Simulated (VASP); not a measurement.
Runs of VASP 6.6.1 on BrO2 (fluorite type). The structure is that of space group Fm-3m (No. 225), or close to it. The cells are those of the table. 

| level | cell | k mesh | cutoff (eV) | smearing | gap on the mesh (eV) | pressure (GPa) |
| --- | --- | --- | --- | --- | --- | --- |
| r2SCAN | a = 3.638 Å, angles 60.0°, 3 atoms | 11 × 11 × 11 | 660 | fermi-dirac 0.1 eV | none | (b) |
| r2SCAN | a = 3.677 Å, angles 60.0°, 3 atoms | 11 × 11 × 11 | 660 | fermi-dirac 0.1 eV | none | 2.3 |
| PBE | a = 3.790 Å, angles 60.0°, 3 atoms | 12 × 12 × 12 | 600 | fermi-dirac 0.0612256 eV | none | -4.2 |
| PBE | a = 3.765 Å, angles 60.0°, 3 atoms | 12 × 12 × 12 | 600 | fermi-dirac 0.0612256 eV | none | -2.3 |
| PBE | a = 3.716 Å, angles 60.0°, 3 atoms | 12 × 12 × 12 | 600 | fermi-dirac 0.0612256 eV | none | 2.1 |
| PBE | a = 3.741 Å, angles 60.0°, 3 atoms | 12 × 12 × 12 | 600 | fermi-dirac 0.0612256 eV | none | -0.3 |
| r2SCAN | a = 3.790 Å, angles 60.0°, 3 atoms | 11 × 11 × 11 | 660 | fermi-dirac 0.1 eV | none | -7.8 |
| PBE | a = 3.790 Å, angles 60.0°, 3 atoms | 18 × 18 × 18 | 600 | fermi-dirac 0.0612256 eV | none | -4.2 |
| PBE | a = 3.690 Å, angles 60.0°, 3 atoms | 18 × 18 × 18 | 600 | fermi-dirac 0.0612256 eV | none | (a) |

Alike in all rows: task single point; potentials or basis VASP PAW PBE potentials, release 64 (Br, O); no spin polarisation.

Problem. Estimate the missing entries.

Solution. (a) 4.7; (b) 7.0.

Caveats: an odd number of electrons without spin polarisation forces a metal; a magnetic or distorted state may lie lower; the PAW data sets were made with another functional, which shifts forces and pressure a little (at least some runs); the cell stands under tension (at least some runs); the cell stands under pressure (at least some runs).

A k mesh can miss the band edges, and the runs leave out spin-orbit coupling on Br.

A gap of «none» marks levels without a gap at the run's occupations.

Wall times with 3 atoms in the input: PBE single point (6 runs), 28 s to 4.1 min each; r2SCAN single point (3 runs), 93 s to 2.7 min each. They ran on one MPI rank of Intel Xeon (Emerald Rapids) or Intel Xeon 8481C. Launch command: `mpirun -np 1 vasp_std > vasp.out`. Each time covers all that its run computed. The hosts were shared with other jobs, which can slow a run.
